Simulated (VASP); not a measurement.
# As in VASP: single point with PBEsol

Aim: the single point of As with PBEsol.

All numbers are computed with VASP 6.6.1; they aren't measurements. Logs are shortened: lines on timing, memory, paths and dates and some standing lists are left out, and cuts for length are marked.

### Step 1. The cell of the first run

The cell holds a sheet with vacuum, 2 atoms: a = 3.519 Å, b = 3.519 Å, c = 17.396 Å, α = 90.00°, β = 90.00°, γ = 120.00°.

### Step 2. Single point, PBEsol

INCAR

```
SYSTEM = As
ALGO = Normal
DIPOL = 0.5 0.5 0.500
EDIFF = 1E-6
ENCUT = 400
GGA = PS
GGA_COMPAT = .False.
IDIPOL = 3
ISIF = 2
ISMEAR = 0
LASPH = .True.
LCHARG = .False.
LDIPOL = .True.
LREAL = .False.
LWAVE = .False.
NBANDS = 22
NELM = 120
NELMDL = -8
PREC = Accurate
SIGMA = 0.03
```

KPOINTS

```
k-points
0
Gamma
  12 12 1
  0 0 0
```

POSCAR

```
As
1.0
    3.5185784802      0.0000000000      0.0000000000
   -1.7592892401      3.0471783491      0.0000000000
    0.0000000000      0.0000000000     17.3956058377
As
2
Direct
    0.3333333333      0.6666666667      0.4598862537
    0.6666666667      0.3333333333      0.5401137463
```

Potentials or basis: VASP PAW PBE potentials, release 64 (As_d).

Command:

```sh
> cat potpaw_PBE.64/As_d/POTCAR > POTCAR
> mpirun -np 1 vasp_std > vasp.out
```

OUTCAR:

```text
SYSTEM = As
   EDIFF = 1E-6
   ENCUT = 400
   GGA = PS
   ISIF = 2
   ISMEAR = 0
   LASPH = .True.
   LREAL = .False.
   NELM = 120
   NELMDL = -8
   PREC = Accurate

 ion  position               nearest neighbor table
   1  0.333  0.667  0.460-   2 2.46   2 2.46   2 2.46
   2  0.667  0.333  0.540-   1 2.46   1 2.46   1 2.46

  LATTYP: Found a hexagonal cell.
 ALAT       =     3.5185784802
 C/A-ratio  =     4.9439300375

  Lattice vectors:

 A1 = (   3.5185784802,   0.0000000000,   0.0000000000)
 A2 = (  -1.7592892401,   3.0471783491,   0.0000000000)
 A3 = (   0.0000000000,   0.0000000000,  17.3956058377)

Analysis of symmetry for initial positions (statically):
=====================================================================
 Subroutine PRICEL returns:
 Original cell was already a primitive cell.

 Routine SETGRP: Setting up the symmetry group for a
 hexagonal supercell.

 Subroutine GETGRP returns: Found 12 space group operations
 (whereof 12 operations were pure point group operations)
 out of a pool of 24 trial point group operations.

The static configuration has the point symmetry D_3d.

Analysis of symmetry for dynamics (positions and initial velocities):
=====================================================================
 Subroutine PRICEL returns:
 Original cell was already a primitive cell.

 Routine SETGRP: Setting up the symmetry group for a
 hexagonal supercell.

 Subroutine GETGRP returns: Found 12 space group operations
 (whereof 12 operations were pure point group operations)
 out of a pool of 24 trial point group operations.

The dynamic configuration has the point symmetry D_3d.

 Subroutine INISYM returns: Found 12 space group operations
 (whereof 12 operations are pure point group operations),
 and found     1 'primitive' translations

----------------------------------------------------------------------------------------

                                     Primitive cell

  volume of cell :     186.5111

  direct lattice vectors                    reciprocal lattice vectors
     3.518578480  0.000000000  0.000000000     0.284205683  0.164086228  0.000000000
    -1.759289240  3.047178349  0.000000000     0.000000000  0.328172455  0.000000000
     0.000000000  0.000000000 17.395605838     0.000000000  0.000000000  0.057485782

  length of vectors
     3.518578480  3.518578480 17.395605838     0.328172455  0.328172455  0.057485782

  position of ions in fractional coordinates (direct lattice)
     0.333333333  0.666666667  0.459886254
     0.666666667  0.333333333  0.540113746

  ion indices of the primitive-cell ions
   primitive index   ion index
                 1           1
                 2           2

----------------------------------------------------------------------------------------

 KPOINTS: k-points

Automatic generation of k-mesh.
 Grid dimensions read from file:
 generate k-points for:   12   12    1

 Generating k-lattice:

  Cartesian coordinates                     Fractional coordinates (reciprocal lattice)
     0.023683807  0.013673852  0.000000000     0.083333333  0.000000000  0.000000000
     0.000000000  0.027347705  0.000000000     0.000000000  0.083333333  0.000000000
     0.000000000  0.000000000  0.057485782     0.000000000  0.000000000  1.000000000

  Length of vectors
     0.027347705  0.027347705  0.057485782

  Shift w.r.t. Gamma in fractional coordinates (k-lattice)
     0.000000000  0.000000000  0.000000000

 Subroutine IBZKPT returns following result:
 ===========================================

 Found     19 irreducible k-points:

 Following reciprocal coordinates:
            Coordinates               Weight
  0.000000  0.000000  0.000000      1.000000
  0.083333  0.000000  0.000000      6.000000
  0.166667  0.000000  0.000000      6.000000
  0.250000 -0.000000  0.000000      6.000000
  0.333333 -0.000000  0.000000      6.000000
  0.416667  0.000000  0.000000      6.000000
[... 11 lines left out ...]
  0.333333  0.250000  0.000000     12.000000
  0.333333  0.333333  0.000000      2.000000
   k-points           NKPTS =     19   k-points in BZ     NKDIM =     19   number of bands    NBANDS=     22
   number of dos      NEDOS =    301   number of ions     NIONS =      2
   total plane-waves  NPLWV =  69120
   dimension x,y,z NGX =    24 NGY =   24 NGZ =  120
   dimension x,y,z NGXF=    48 NGYF=   48 NGZF=  240
   ions per type =               2
   NGX,Y,Z   is equivalent  to a cutoff of  11.34, 11.34, 11.47 a.u.
   NGXF,Y,Z  is equivalent  to a cutoff of  22.68, 22.68, 22.94 a.u.
 SYSTEM =  As
   PREC   = accura    normal or accurate (medium, high low for compatibility)
   ISTART =      0    job   : 0-new  1-cont  2-samecut
   ICHARG =      2    charge: 1-file 2-atom 10-const
   ISPIN  =      1    spin polarized calculation?
   LNONCOLLINEAR =      F non collinear calculations
   LSORBIT =      F    spin-orbit coupling
   LASPH  =      T    aspherical Exc in radial PAW
   ENCUT  =  400.0 eV  29.40 Ry    5.42 a.u.   5.74  5.74 28.37*2*pi/ulx,y,z
   NELM   =    120;   NELMIN=  2; NELMDL= -8     # of ELM steps
   EDIFF  = 0.1E-05   stopping-criterion for ELM
   LREAL  =      F    real-space projection
   EDIFFG = 0.1E-04   stopping-criterion for IOM
   NSW    =      0    number of steps for IOM
   IBRION =     -1    ionic relax: 0-MD 1-quasi-New 2-CG
   NFREE  =      0    steps in history (QN), initial steepest desc. (CG)
   ISIF   =      2    stress and relaxation
   ISYM   =      2    0-nonsym 1-usesym 2-fastsym
   POTIM  = 0.5000    time-step for ionic-motion
   TEBEG  =    0.0;   TEEND  =   0.0 temperature during run
   PSTRESS=    0.0 pullay stress
   NELECT =      30.0000    total number of electrons
   NUPDOWN=      -1.0000    fix difference up-down
   EMIN   =  10.00;   EMAX   =-10.00  energy-range for DOS
   EFERMI =   0.00;   METHOD = LEGACY
   ISMEAR =     0;   SIGMA  =   0.03  broadening in eV -4-tet -1-fermi 0-gaus
   EFERMI_NEDOS =   21; number of points for ismear=-14 and -15
   IALGO  =     38    algorithm
   IMIX   =      4    mixing-type and parameters
     AMIX     =   0.40;   BMIX     =  1.00
     AMIX_MAG =   1.60;   BMIX_MAG =  1.00
  volume/ion in A,a.u.               =      93.26       629.32
  Fermi-wavevector in a.u.,A,eV,Ry     =   0.890322  1.682464 10.784970  0.792673
  Thomas-Fermi vector in A             =   2.011997
   LORBIT       =      0    0 simple, 1 ext, 2 COOP (PROOUT), +10 PAW based schemes
   GGA     = PS    functional components
   LHFCALC =     F    Hartree Fock is set to
   AEXX    =    0.0000 exact exchange contribution
   IVDW    =     0    specifies the selected vdW correction
   LEPSILON=     F    determine dielectric tensor
   LRPA    =     F    only Hartree local field effects (RPA)
 non-spin polarized calculation
 Gauss-broadening in eV      SIGMA  =   0.03
  energy-cutoff  :      400.00
  volume of cell :      186.51
 maximum number of plane-waves:      3416
 NGX is ok and might be reduce to    24

 dipolmoment           0.000000      0.000000      0.000000 electrons x Angstroem

 number of electron      29.9999993 magnetization

 dipolmoment           0.000000      0.000000     -0.000000 electrons x Angstroem

 Free energy of the ion-electron system (eV)
  ---------------------------------------------------
  ext. energy  EPLUGINS =         0.00000000
  ---------------------------------------------------
  free energy    TOTEN  =       -10.05440546 eV

  energy without entropy =      -10.05440546  energy(sigma->0) =      -10.05440546

 E-fermi :  -3.1438     XC(G=0):  -3.2275

 val. band max:       -3.3619070017   @ k =   0.0000   0.0000   0.0000
 cond. band min:      -1.9503823564   @ k =   0.3333  -0.0000   0.0000
 fundamental gap:      1.4115246453
 Fermi energy:        -3.1437932170

 k-point     1 :       0.0000    0.0000    0.0000
  band No.  band energies     occupation
      1     -38.6022      2.00000
      2     -38.6022      2.00000
      3     -38.5560      2.00000
      4     -38.5560      2.00000
      5     -38.5083      2.00000
      6     -38.4740      2.00000
[... 14 lines left out ...]
     21       2.6904      0.00000
     22       3.4050      0.00000

 k-point     2 :       0.0833    0.0000    0.0000
  band No.  band energies     occupation
      1     -38.6019      2.00000
      2     -38.5999      2.00000
      3     -38.5556      2.00000
      4     -38.5543      2.00000
      5     -38.5078      2.00000
      6     -38.4752      2.00000
[... 14 lines left out ...]
     21       2.7953      0.00000
     22       3.5237      0.00000

 k-point     3 :       0.1667    0.0000    0.0000
  band No.  band energies     occupation
      1     -38.6011      2.00000
      2     -38.5932      2.00000
      3     -38.5542      2.00000
      4     -38.5492      2.00000
      5     -38.5063      2.00000
      6     -38.4787      2.00000
[... 14 lines left out ...]
     21       3.0891      0.00000
     22       3.8327      0.00000

 k-point     4 :       0.2500   -0.0000    0.0000
  band No.  band energies     occupation
      1     -38.5997      2.00000
      2     -38.5834      2.00000
      3     -38.5514      2.00000
      4     -38.5415      2.00000
      5     -38.5040      2.00000
      6     -38.4842      2.00000
[... 14 lines left out ...]
     21       3.5651      0.00000
     22       4.2526      0.00000

 k-point     5 :       0.3333   -0.0000    0.0000
  band No.  band energies     occupation
      1     -38.5984      2.00000
      2     -38.5735      2.00000
      3     -38.5453      2.00000
      4     -38.5320      2.00000
      5     -38.5021      2.00000
      6     -38.4916      2.00000
[... 292 lines left out ...]
 k-point    17 :       0.2500    0.2500    0.0000
  band No.  band energies     occupation
      1     -38.5984      2.00000
      2     -38.5538      2.00000
      3     -38.5417      2.00000
      4     -38.5205      2.00000
      5     -38.5082      2.00000
      6     -38.4972      2.00000
[... 14 lines left out ...]
     21       4.7346      0.00000
     22       5.1400      0.00000

 k-point    18 :       0.3333    0.2500    0.0000
  band No.  band energies     occupation
      1     -38.5981      2.00000
      2     -38.5471      2.00000
      3     -38.5337      2.00000
      4     -38.5203      2.00000
      5     -38.5098      2.00000
      6     -38.4981      2.00000
[... 14 lines left out ...]
     21       5.2984      0.00000
     22       5.8116      0.00000

 k-point    19 :       0.3333    0.3333    0.0000
  band No.  band energies     occupation
      1     -38.5981      2.00000
      2     -38.5362      2.00000
      3     -38.5362      2.00000
      4     -38.5280      2.00000
      5     -38.4993      2.00000
      6     -38.4993      2.00000
[... 14 lines left out ...]
     21       5.7559      0.00000
     22       6.4840      0.00000

------------------------ aborting loop because EDIFF is reached ----------------------------------------

 vacuum level on the upper side and lower side of the slab       (xc-potential included)        -0.121        -0.121

  FORCE on cell =-STRESS in cart. coord.  units (eV):
  Direction    XX          YY          ZZ          XY          YZ          ZX
  --------------------------------------------------------------------------------------
  -------------------------------------------------------------------------------------
  Total        0.2775084      0.2775084     -0.0228693      0.0000000      0.0000000      0.0000000
  in kB        2.3838674      2.3838674     -0.1964529      0.0000000      0.0000000      0.0000000
  external PRESSURE =       1.5237606 kB  Pullay stress =       0.0000000 kB

 VOLUME and BASIS-vectors are now :
 -----------------------------------------------------------------------------
  energy-cutoff  :      400.00
  volume of cell :      186.51
      direct lattice vectors                 reciprocal lattice vectors
     3.518578480  0.000000000  0.000000000     0.284205683  0.164086228  0.000000000
    -1.759289240  3.047178349  0.000000000     0.000000000  0.328172455  0.000000000
     0.000000000  0.000000000 17.395605838     0.000000000  0.000000000  0.057485782

 POSITION                                       TOTAL-FORCE (eV/Angst)
 -----------------------------------------------------------------------------------
     -0.00000      2.03145      8.00000         0.000000      0.000000     -0.033166
      1.75929      1.01573      9.39561        -0.000000     -0.000000      0.033166
 -----------------------------------------------------------------------------------
    total drift:                                0.000000      0.000000     -0.000000

  FREE ENERGIE OF THE ION-ELECTRON SYSTEM (eV)
  ---------------------------------------------------
  free  energy   TOTEN  =       -10.0544054607 eV

  energy  without entropy=      -10.0544054607  energy(sigma->0) =      -10.05440546

 vacuum level on the upper side and lower side of the slab         1.779         1.779
```

Wall time 96 s (1 thread of Intel Xeon Platinum 8259CL at 2.50GHz (Skylake/Cascade Lake), shared host); peak memory 0.24 GiB.

What came out:

```
Free energy            : -10.0544 eV
Largest force          : 0.033 eV/Å
Band gap on the k mesh : 1.41 eV (least direct gap 2.16 eV)
```

Forces in eV/Å, atoms in the order of the input:
```
As   0.000  0.000 -0.033
As   0.000  0.000  0.033
```

Caveat: the PAW data sets were made with another functional, which shifts forces and pressure a little.
